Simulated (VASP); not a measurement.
Here is a VASP 6.6.1 calculation.

Contents of INCAR:

```
PREC = Accurate
ENCUT = 520
EDIFF = 1E-6
ISMEAR = -1
SIGMA = 0.1
LREAL = F
LASPH = T
NELM = 80
ALGO = Normal
ISIF = 2
LWAVE = F
LCHARG = T
GGA = CA
LELF = T
LVHAR = T
NBANDS = 67
```

KPOINTS

```
Automatic mesh
0
Gamma
  4 4 9
```

Contents of POSCAR:

```
Ca2PbAu2
1.0
    8.1242870700      0.0000000000      0.0000000000
    0.0000000000      8.1242870700      0.0000000000
    0.0000000000      0.0000000000      3.8664652600
Ca Au Pb
4 4 2
Direct
    0.1733000000      0.6733000000      0.5000000000
    0.3267000000      0.1733000000      0.5000000000
    0.8267000000      0.3267000000      0.5000000000
    0.6733000000      0.8267000000      0.5000000000
    0.6228400000      0.1228400000      0.0000000000
    0.8771600000      0.6228400000      0.0000000000
    0.3771600000      0.8771600000      0.0000000000
    0.1228400000      0.3771600000      0.0000000000
    0.0000000000      0.0000000000      0.0000000000
    0.5000000000      0.5000000000      0.0000000000
```

Potentials or basis: VASP PAW LDA potentials, release 64 (Ca_sv, Au, Pb_d).

Command:

```sh
$ cat potpaw_LDA.64/Ca_sv/POTCAR potpaw_LDA.64/Au/POTCAR potpaw_LDA.64/Pb_d/POTCAR > POTCAR
$ mpirun -np 1 vasp_std > vasp.out
```

Task: Estimate the largest force.

Result: 0.091 eV/Å.

Task: Predict the pressure.

Result: -4.8 GPa.

Forces in eV/Å, atoms in the order of the input:
```
Ca  -0.025 -0.025  0.000
Ca   0.025 -0.025  0.000
Ca   0.025  0.025  0.000
Ca  -0.025  0.025  0.000
Au  -0.064 -0.064  0.000
Au   0.064 -0.064  0.000
Au   0.064  0.064  0.000
Au  -0.064  0.064  0.000
Pb   0.000  0.000  0.000
Pb   0.000  0.000  0.000
```

Caveat: the cell stands under tension.

Timing: the LDA single point behind this (10 atoms in its input) took 18 min of wall time on one MPI rank of Intel Xeon 8259CL. The host was shared, so the time is rough.
